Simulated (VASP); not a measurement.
# MnS (Browneite): single point with PBE

The system is MnS (Browneite).

```
Mn S
1.0
     0.00000    2.47205    2.47205
     2.47205    0.00000    2.47205
     2.47205    2.47205    0.00000
Mn S
1 1
Direct
  0.00000 0.00000 0.00000
  0.25000 0.25000 0.25000
```

This cell differs from its parent crystal: volume scaled by 0.980.

```yaml
Program: VASP 6.6.1
Task: single point
Functional: PBE
Potentials_or_basis: VASP PAW PBE potentials, release 64 (Mn_pv, S)
Cutoff: 520 eV
k_mesh: 10 × 10 × 10
Occupations: gaussian, width 0.05 eV
Spin: no spin polarisation
```

```json
{
 "Pressure": "3.1 GPa"
}
```

Levels at points of the mesh, in eV from the Fermi level:
```csv
k point,band 6,band 7,band 8,band 9,band 10,band 11,band 12,band 13
"(0.00, 0.00, 0.00)",-4.67,-4.67,-0.72,-0.72,3.75,3.75,3.75,3.84
"(0.50, 0.00, 0.00)",-4.38,-4.38,-0.46,-0.46,-0.26,1.98,1.98,5.55
"(0.50, 0.50, 0.00)",-4.02,-4.02,-1.67,-0.14,-0.05,0.31,0.31,5.59
```

It took 59 s on 1 thread of AMD EPYC 7R13, on a shared host, peak memory 0.13 GiB.

Caveat: the run has no spin polarisation; semilocal functionals often make such compounds metallic where correlation or magnetic order opens a gap, which also shifts bond lengths. Spin polarisation is off, so any magnetic state and its effect on volume and gap are missing.
